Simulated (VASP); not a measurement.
# B16As15 (a cell with a defect) in VASP: notebook

B16As15 (a cell with a defect) is run at these levels: PBE; tasks: single point.

All numbers are computed with VASP 6.6.1; they aren't measurements. Logs are shortened: lines on timing, memory, paths and dates and some standing lists are left out, and cuts for length are marked.

## (1) The cell of the first run

The cell holds a defect, 31 atoms: a = 8.330 Å, b = 8.330 Å, c = 8.330 Å, α = 109.47°, β = 109.47°, γ = 109.47°.

## (2) Single point, PBE

INCAR reads:

```
SYSTEM = B16As15
PREC = Accurate
ENCUT = 420
EDIFF = 1E-6
ISMEAR = -1
SIGMA = 0.01
LREAL = Auto
LASPH = .TRUE.
NELM = 120
ALGO = Normal
ISIF = 2
LWAVE = .FALSE.
LCHARG = .FALSE.
GGA = PE
NBANDS = 82
NELECT = 122.0
GGA_COMPAT = .FALSE.
```

KPOINTS reads:

```
Automatic mesh
0
Gamma
  1 1 1
  0.25 0.25 0.25
```

POSCAR reads:

```
B16As15
1.0
   -4.8093418000      4.8093418000     -4.8093418000
    4.8093418000      4.8093418000      4.8093418000
    4.8093418000     -4.8093418000     -4.8093418000
B As
16 15
Direct
    0.0008111248      0.0005124678      0.7506879203
   -0.0007960290      0.2505543608      0.5001317815
    0.0007930391      0.5010955626      0.2500677014
    0.0218041811      0.7726074230      0.0221743128
    0.2508106596      0.0016200123      0.5017455589
    0.2508096827      0.2521697131      0.2512010271
    0.2497333200      0.5011069283      0.0011979250
    0.2497443020      0.7516136461      0.7506706455
    0.5013275271      0.0015890533      0.2511608698
    0.4997388024      0.2505438446     -0.0004676482
    0.4786393084      0.5011418371      0.7507278797
    0.4997356053      0.7499584386      0.5001458186
    0.7503107648      0.0005282028      0.0012278514
    0.7503012994      0.2292811554      0.7506813868
    0.7502810261      0.5010742116      0.4788234951
    0.7503004561      0.7516247247      0.2500946716
   -0.0019859454     -0.0002644972     -0.0015848895
    0.0012423956      0.2533402773      0.7506777683
    0.0012371679      0.5010922028      0.5029147648
   -0.0019969725      0.7488213535      0.2492925926
    0.2502628185      0.0010726442      0.7506529399
    0.2516578902      0.2501732965      0.4997542013
    0.2502551876      0.5010734019      0.2506434336
    0.2489047727      0.7488004377     -0.0016325124
    0.4993177313      0.0023887292      0.4997033795
    0.4993238052      0.2501197702      0.2519449078
    0.5025581387      0.5011025638      0.0016098773
    0.5025614489      0.7520359831      0.7507066610
    0.7502915575      0.0010637239      0.2506451301
    0.7502777875      0.2533156080      0.0016066136
    0.7502953212      0.7520372975      0.5029181324
```

Potentials or basis: VASP PAW PBE potentials, release 64 (B, As).

Run with:

```sh
$ cat potpaw_PBE.64/B/POTCAR potpaw_PBE.64/As/POTCAR > POTCAR
$ mpirun -np 1 vasp_std > vasp.out
```

OUTCAR:

```text
SYSTEM = B16As15
   PREC = Accurate
   ENCUT = 420
   EDIFF = 1E-6
   ISMEAR = -1
   LREAL = Auto
   LASPH = .TRUE.
   NELM = 120
   ISIF = 2
   GGA = PE
   NELECT = 122.0

 ion  position               nearest neighbor table
   1  0.001  0.001  0.751-  17 2.07  31 2.07  21 2.08  18 2.10
   2  0.999  0.251  0.500-  19 2.07  18 2.07  29 2.08  22 2.11
   3  0.001  0.501  0.250-  20 2.07  30 2.07  23 2.08  19 2.11
   4  0.022  0.773  0.022-  24 2.03  17 2.03  20 2.03
   5  0.251  0.002  0.502-  25 2.07  22 2.07  21 2.08  20 2.10
   6  0.251  0.252  0.251-  22 2.07  26 2.07  23 2.08  17 2.10
   7  0.250  0.501  0.001-  24 2.07  18 2.07  23 2.08  27 2.10
   8  0.250  0.752  0.751-  24 2.07  19 2.07  21 2.08  28 2.10
   9  0.501  0.002  0.251-  26 2.07  25 2.07  29 2.08  24 2.10
  10  0.500  0.251  1.000-  30 2.07  27 2.07  21 2.08  26 2.10
  11  0.479  0.501  0.751-  27 2.03  28 2.03  22 2.03
  12  0.500  0.750  0.500-  28 2.07  31 2.07  23 2.08  25 2.11
  13  0.750  0.001  0.001-  17 2.07  28 2.07  29 2.08  30 2.10
  14  0.750  0.229  0.751-  30 2.03  18 2.03  25 2.03
  15  0.750  0.501  0.479-  19 2.03  31 2.03  26 2.03
  16  0.750  0.752  0.250-  20 2.07  27 2.07  29 2.08  31 2.10
  17  0.998  1.000  0.998-   4 2.03  13 2.07   1 2.07   6 2.10
  18  0.001  0.253  0.751-  14 2.03   7 2.07   2 2.07   1 2.10
  19  0.001  0.501  0.503-  15 2.03   8 2.07   2 2.07   3 2.11
  20  0.998  0.749  0.249-   4 2.03  16 2.07   3 2.07   5 2.10
  21  0.250  0.001  0.751-   5 2.08  10 2.08   1 2.08   8 2.08
[... 8 lines left out ...]
  30  0.750  0.253  0.002-  14 2.03   3 2.07  10 2.07  13 2.10
  31  0.750  0.752  0.503-  15 2.03   1 2.07  12 2.07  16 2.10

  LATTYP: Found a body centered cubic cell.
 ALAT       =     9.6186836000

  Lattice vectors:

 A1 = (  -4.8093418000,   4.8093418000,  -4.8093418000)
 A2 = (   4.8093418000,   4.8093418000,   4.8093418000)
 A3 = (   4.8093418000,  -4.8093418000,  -4.8093418000)

Analysis of symmetry for initial positions (statically):
=====================================================================
 Subroutine PRICEL returns:
 Original cell was already a primitive cell.

 Routine SETGRP: Setting up the symmetry group for a
 body centered cubic supercell.

 Subroutine GETGRP returns: Found  1 space group operations
 (whereof  1 operations were pure point group operations)
 out of a pool of 48 trial point group operations.

The static configuration has the point symmetry C_1 .

Analysis of symmetry for dynamics (positions and initial velocities):
=====================================================================
 Subroutine PRICEL returns:
 Original cell was already a primitive cell.

 Routine SETGRP: Setting up the symmetry group for a
 body centered cubic supercell.

 Subroutine GETGRP returns: Found  1 space group operations
 (whereof  1 operations were pure point group operations)
 out of a pool of 48 trial point group operations.

The dynamic configuration has the point symmetry C_1 .

 Subroutine INISYM returns: Found  1 space group operations
 (whereof  1 operations are pure point group operations),
 and found     1 'primitive' translations

----------------------------------------------------------------------------------------

                                     Primitive cell

  volume of cell :     444.9559

  direct lattice vectors                    reciprocal lattice vectors
    -4.809341800  4.809341800 -4.809341800     0.000000000  0.103964330 -0.103964330
     4.809341800  4.809341800  4.809341800     0.103964330  0.103964330  0.000000000
     4.809341800 -4.809341800 -4.809341800     0.103964330  0.000000000 -0.103964330

  length of vectors
     8.330024349  8.330024349  8.330024349     0.147027766  0.147027766  0.147027766

  position of ions in fractional coordinates (direct lattice)
     0.000811125  0.000512468  0.750687920
     0.999203971  0.250554361  0.500131782
     0.000793039  0.501095563  0.250067701
     0.021804181  0.772607423  0.022174313
     0.250810660  0.001620012  0.501745559
[... 50 lines left out ...]
   TEBEG  =    0.0;   TEEND  =   0.0 temperature during run
   PSTRESS=    0.0 pullay stress
   NELECT =     122.0000    total number of electrons
   NUPDOWN=      -1.0000    fix difference up-down
   EMIN   =  10.00;   EMAX   =-10.00  energy-range for DOS
   EFERMI =   0.00;   METHOD = LEGACY
   ISMEAR =    -1;   SIGMA  =   0.01  broadening in eV -4-tet -1-fermi 0-gaus
   EFERMI_NEDOS =   21; number of points for ismear=-14 and -15
   IALGO  =     38    algorithm
   IMIX   =      4    mixing-type and parameters
     AMIX     =   0.40;   BMIX     =  1.00
     AMIX_MAG =   1.60;   BMIX_MAG =  1.00
  volume/ion in A,a.u.               =      14.35        96.86
  Fermi-wavevector in a.u.,A,eV,Ry     =   1.063545  2.009808 15.389925  1.131128
  Thomas-Fermi vector in A             =   2.199033
   LORBIT       =      0    0 simple, 1 ext, 2 COOP (PROOUT), +10 PAW based schemes
   GGA     = PE    functional components
   LHFCALC =     F    Hartree Fock is set to
   AEXX    =    0.0000 exact exchange contribution
   IVDW    =     0    specifies the selected vdW correction
   LEPSILON=     F    determine dielectric tensor
   LRPA    =     F    only Hartree local field effects (RPA)
 non-spin polarized calculation
  energy-cutoff  :      420.00
  volume of cell :      444.96
 maximum number of plane-waves:      8676
 NGX is ok and might be reduce to    56
   NGX = 27   NGY = 27   NGZ = 27

 number of electron     121.9999999 magnetization

 Free energy of the ion-electron system (eV)
  ---------------------------------------------------
  ext. energy  EPLUGINS =         0.00000000
  ---------------------------------------------------
  free energy    TOTEN  =      -177.14536333 eV

  energy without entropy =     -177.14536333  energy(sigma->0) =     -177.14536333

 E-fermi :   4.7932     XC(G=0): -10.2369

 val. band max:        4.5284230766   @ k =   0.2500   0.2500   0.2500
 cond. band min:       6.4699225959   @ k =   0.2500   0.2500   0.2500
 fundamental gap:      1.9414995193
 Fermi energy:         4.7932064418

 k-point     1 :       0.2500    0.2500    0.2500
  band No.  band energies     occupation
      1      -8.8004      2.00000
      2      -8.8002      2.00000
      3      -8.7999      2.00000
      4      -8.4240      2.00000
      5      -6.6163      2.00000
      6      -6.6162      2.00000
[... 65 lines left out ...]
     72       8.1572      0.00000
     73       8.1573      0.00000
 [bands above 73 left out]

------------------------ aborting loop because EDIFF is reached ----------------------------------------

  FORCE on cell =-STRESS in cart. coord.  units (eV):
  Direction    XX          YY          ZZ          XY          YZ          ZX
  --------------------------------------------------------------------------------------
  -------------------------------------------------------------------------------------
  Total       -9.1414514     -9.1346423     -9.1391185     -0.0047401      0.0280026      0.0072450
  in kB      -32.9161335    -32.8916157    -32.9077333     -0.0170678      0.1008304      0.0260873
  external PRESSURE =     -32.9051608 kB  Pullay stress =       0.0000000 kB

 VOLUME and BASIS-vectors are now :
 -----------------------------------------------------------------------------
  energy-cutoff  :      420.00
  volume of cell :      444.96
      direct lattice vectors                 reciprocal lattice vectors
    -4.809341800  4.809341800 -4.809341800     0.000000000  0.103964330 -0.103964330
     4.809341800  4.809341800  4.809341800     0.103964330  0.103964330  0.000000000
     4.809341800 -4.809341800 -4.809341800     0.103964330  0.000000000 -0.103964330

 POSITION                                       TOTAL-FORCE (eV/Angst)
 -----------------------------------------------------------------------------------
      3.60888     -3.60395     -3.61175         0.000349      0.004105      0.000986
     -1.19521      3.60521     -6.00582        -0.003350      0.000656     -0.001636
      3.60879      1.21109      1.20346         0.000653     -0.002473     -0.005033
      3.71751      3.71395      3.50423        -0.014471     -0.015628      0.015009
      1.21462     -1.19904     -3.61151        -0.003020      0.000522      0.001709
      1.21465      1.21089     -1.20157        -0.003526     -0.000555     -0.001709
[... 23 lines left out ...]
     -2.38233      4.81890     -2.39779         0.007239     -0.007632     -0.005257
      2.42708      4.80653     -2.41033         0.006398      0.002236      0.008274
 -----------------------------------------------------------------------------------
    total drift:                                0.022712     -0.002164      0.008543

  FREE ENERGIE OF THE ION-ELECTRON SYSTEM (eV)
  ---------------------------------------------------
  free  energy   TOTEN  =      -177.1453633326 eV

  energy  without entropy=     -177.1453633326  energy(sigma->0) =     -177.14536333
```

Run time: 91 s. Hardware: 1 thread of Intel Xeon (Emerald Rapids), shared host; peak memory 0.39 GiB.

What came out:

```yaml
Free_energy: -177.1454 eV
Largest_force: 0.033 eV/Å
```

Forces on the atoms (eV/Å):
```
B    0.000  0.004  0.001
B   -0.003  0.001 -0.002
B    0.001 -0.002 -0.005
B   -0.014 -0.016  0.015
B   -0.003  0.001  0.002
B   -0.004 -0.001 -0.002
B   -0.003  0.000 -0.003
B   -0.001  0.001  0.001
B   -0.001  0.000 -0.001
B    0.001 -0.003 -0.002
B   -0.022  0.016 -0.015
B    0.001  0.003  0.004
B    0.001  0.001  0.003
B    0.017  0.018  0.021
B    0.019 -0.018 -0.019
B    0.002 -0.003 -0.002
As   0.003  0.006  0.017
As  -0.012  0.004 -0.005
As  -0.009  0.002 -0.008
As   0.003 -0.015 -0.004
As   0.013  0.004  0.000
As  -0.012  0.000  0.001
As   0.014  0.006  0.000
As  -0.018  0.000  0.001
As  -0.009 -0.005  0.001
As  -0.004 -0.010  0.002
As   0.006 -0.005 -0.013
As   0.003  0.013  0.010
As   0.018  0.004  0.000
As   0.007 -0.008 -0.005
As   0.006  0.002  0.008
```

Caveat: the k points lie up to 0.92 Å⁻¹ apart, too coarse for converged energies, forces and pressures; the cell carries a net charge on a neutralising background, which shifts energy and pressure; the cell is charged against a uniform background, so pressure and absolute levels hang on convention.

## (3) Single point, PBE

INCAR reads:

```
PREC = Accurate
ENCUT = 420
EDIFF = 1E-6
ISMEAR = -1
SIGMA = 0.01
LREAL = Auto
LASPH = T
NELM = 120
ALGO = Normal
ISIF = 2
LWAVE = F
LCHARG = F
GGA = PE
NBANDS = 82
NELECT = 120.0
GGA_COMPAT = F
```

KPOINTS is that of step 2.

POSCAR reads:

```
B16As15
1.0
   -4.8093417967      4.8093417967     -4.8093417967
    4.8093417967      4.8093417967      4.8093417967
    4.8093417967     -4.8093417967     -4.8093417967
B As
16 15
Direct
    0.0019339939     -0.0016940150      0.7502473879
   -0.0047949416      0.2486585552      0.4981357200
    0.0018572183      0.5007076375      0.2478903212
    0.0536578801      0.8046925899      0.0541998700
    0.2521348994      0.0031312560      0.5047350427
    0.2522754093      0.2554690364      0.2527818608
    0.2472424918      0.5007497903      0.0024259164
    0.2473212944      0.7528067602      0.7502562523
    0.5043705625      0.0032251621      0.2526554587
    0.4976440417      0.2486173025     -0.0043419081
    0.4459745662      0.5007541261      0.7502831352
    0.4977239227      0.7463416247      0.4982052149
    0.7497834645     -0.0017137410      0.0024208921
    0.7497565568      0.1969607892      0.7502404418
    0.7497174784      0.5007367050      0.4466338047
    0.7497130754      0.7528477918      0.2478699004
   -0.0007819166      0.0040770164     -0.0003067677
    0.0035975289      0.2512844852      0.7502566995
    0.0035448685      0.5007198421      0.5008376917
   -0.0010055181      0.7500140403      0.2533878895
    0.2498056846      0.0007033610      0.7502490834
    0.2465017792      0.2469105000      0.4963991968
    0.2497681957      0.5008801286      0.2503539950
    0.2530253444      0.7501515047     -0.0003189890
    0.4959187328     -0.0023707386      0.4963756715
    0.4959094817      0.2469154145      0.2469285367
    0.5002752973      0.5007542394      0.0041298125
    0.5004380019      0.7545957864      0.7502743463
    0.7497973532      0.0007351915      0.2502980085
    0.7497634421      0.2512880106      0.0040959390
    0.7497733258      0.7545888762      0.5008485193
```

Potentials or basis: VASP PAW PBE potentials, release 64 (B, As).

Run with:

```sh
$ cat potpaw_PBE.64/B/POTCAR potpaw_PBE.64/As/POTCAR > POTCAR
$ mpirun -np 1 vasp_std > vasp.out
```

Wall time 2.2 min (1 thread of Intel Xeon (Emerald Rapids), shared host); peak memory 0.39 GiB.

It converged, with:

| Item | Value |
| --- | --- |
| Free energy | -186.7604 eV |
| Largest force | 0.028 eV/Å |

Forces on the atoms (eV/Å):
```
B    0.002 -0.005  0.001
B    0.000 -0.001 -0.008
B    0.001 -0.001  0.010
B   -0.020 -0.013  0.014
B   -0.003  0.000  0.004
B   -0.011 -0.007 -0.001
B   -0.008  0.004  0.000
B   -0.005  0.000 -0.003
B    0.002 -0.007  0.004
B    0.003  0.004 -0.003
B   -0.014  0.010 -0.011
B    0.001  0.001  0.000
B   -0.004  0.005  0.003
B    0.012  0.009  0.011
B    0.004 -0.005 -0.007
B   -0.008 -0.002  0.000
As   0.009  0.011  0.011
As  -0.007  0.023 -0.005
As  -0.007  0.003 -0.020
As   0.009 -0.009 -0.020
As   0.013  0.003  0.012
As  -0.016 -0.010  0.003
As   0.010  0.003 -0.001
As  -0.013  0.005 -0.010
As  -0.011 -0.009  0.014
As  -0.008 -0.020  0.003
As   0.004 -0.008 -0.018
As   0.011  0.013  0.014
As   0.015  0.003  0.008
As   0.019 -0.007 -0.007
As   0.023  0.006  0.004
```

Levels at points of the mesh, in eV from the Fermi level:
| k point | band 56 | band 57 | band 58 | band 59 | band 60 | band 61 | band 62 | band 63 | band 64 | band 65 |
| --- | --- | --- | --- | --- | --- | --- | --- | --- | --- | --- |
| (0.25, 0.25, 0.25) | -0.41 | -0.41 | -0.26 | -0.26 | -0.26 | 0.46 | 1.81 | 1.81 | 1.81 | 3.26 |

Caveat: the k points lie up to 0.92 Å⁻¹ apart, too coarse for converged energies, forces and pressures; the cell carries a net charge on a neutralising background, which shifts energy and pressure; the cell is charged against a uniform background, so pressure and absolute levels hang on convention.

## (4) Single point, PBE

INCAR reads:

```
ALGO = Normal
EDIFF = 1E-6
ENCUT = 420
GGA = PE
GGA_COMPAT = F
ISIF = 2
ISMEAR = -1
LASPH = T
LCHARG = F
LREAL = Auto
LWAVE = F
NBANDS = 82
NELECT = 121.0
NELM = 120
PREC = Accurate
SIGMA = 0.01
```

KPOINTS is that of step 3.

POSCAR reads:

```
B16As15
1.0
   -4.8093417967      4.8093417967     -4.8093417967
    4.8093417967      4.8093417967      4.8093417967
    4.8093417967     -4.8093417967     -4.8093417967
B As
16 15
Direct
    0.0004263017     -0.0027681931      0.7501309700
   -0.0037858314      0.2475054826      0.4986513476
    0.0006010140      0.4987327903      0.2484504867
    0.0394806946      0.7893560536      0.0405078834
    0.2505665993      0.0003688450      0.5032793887
    0.2509953426      0.2519616266      0.2519295694
    0.2476017655      0.4987908224      0.0017696748
    0.2476801435      0.7503104723      0.7501976516
    0.5022008638      0.0002625354      0.2517704614
    0.4976336940      0.2473525681     -0.0027291499
    0.4589927927      0.4987725896      0.7501743184
    0.4975932675      0.7458632395      0.4986829417
    0.7490578922     -0.0027039021      0.0017642235
    0.7491634699      0.2083921917      0.7501073464
    0.7492355715      0.4989541133      0.4599297497
    0.7492112960      0.7503135802      0.2485509748
   -0.0023322727      0.0001889709     -0.0011912497
    0.0019661315      0.2502404927      0.7502267580
    0.0019080809      0.4988926737      0.5015814194
   -0.0021984411      0.7474452423      0.2515372486
    0.2490728459     -0.0012188479      0.7501893296
    0.2478514247      0.2459387330      0.4974396097
    0.2490659194      0.4986428093      0.2501914379
    0.2505860755      0.7475343590     -0.0011006077
    0.4963253556     -0.0026788154      0.4974133767
    0.4964637771      0.2460117023      0.2486123693
    0.5004358585      0.4989417570      0.0029747565
    0.5003877551      0.7514765707      0.7501502317
    0.7492186951     -0.0011892689      0.2502778964
    0.7490893226      0.2500898662      0.0028792571
    0.7491118131      0.7515265301      0.5015679020
```

Run with:

```sh
$ cat potpaw_PBE.64/B/POTCAR potpaw_PBE.64/As/POTCAR > POTCAR
$ mpirun -np 1 vasp_std > vasp.out
```

Run time: 91 s. Hardware: 1 thread of Intel Xeon 8481C, shared host; peak memory 0.39 GiB.

The run converged. Its results:

| Property | Result |
| --- | --- |
| Free energy | -181.8318 eV |
| Largest force | 0.041 eV/Å |

Forces in eV/Å, atoms in the order of the input:
```
B    0.002  0.020 -0.008
B   -0.012 -0.010 -0.022
B    0.019 -0.016 -0.016
B   -0.028 -0.028  0.000
B   -0.026 -0.008 -0.006
B   -0.020 -0.025  0.025
B    0.000  0.009 -0.001
B    0.001  0.002 -0.002
B   -0.005  0.003  0.013
B   -0.006  0.006  0.011
B   -0.015  0.010 -0.012
B   -0.006 -0.007  0.000
B   -0.002  0.005  0.007
B    0.024  0.012  0.018
B    0.004 -0.032 -0.016
B    0.019 -0.019 -0.015
As   0.014  0.019  0.007
As  -0.017  0.012  0.001
As  -0.008  0.016  0.002
As   0.000  0.005  0.003
As   0.009 -0.013 -0.003
As   0.018  0.012  0.014
As   0.008  0.008 -0.003
As  -0.008 -0.003  0.003
As   0.002  0.003  0.005
As   0.018 -0.010 -0.018
As  -0.012 -0.005 -0.015
As   0.008  0.029  0.003
As   0.004 -0.007  0.004
As   0.006  0.000 -0.001
As   0.009  0.012  0.020
```

Levels at points of the mesh, in eV from the Fermi level:
```
           k point  band 58  band 59  band 60  band 61  band 62  band 63
(0.25, 0.25, 0.25)    -0.54    -0.54    -0.53     0.00     1.60     1.60
```

Caveat: the k points lie up to 0.92 Å⁻¹ apart, too coarse for converged energies and pressures of a metal; the cell carries a net charge on a neutralising background, which shifts energy and pressure; the cell is charged against a uniform background, so pressure and absolute levels hang on convention; an odd number of electrons without spin polarisation forces a metal; a magnetic or distorted state may lie lower.
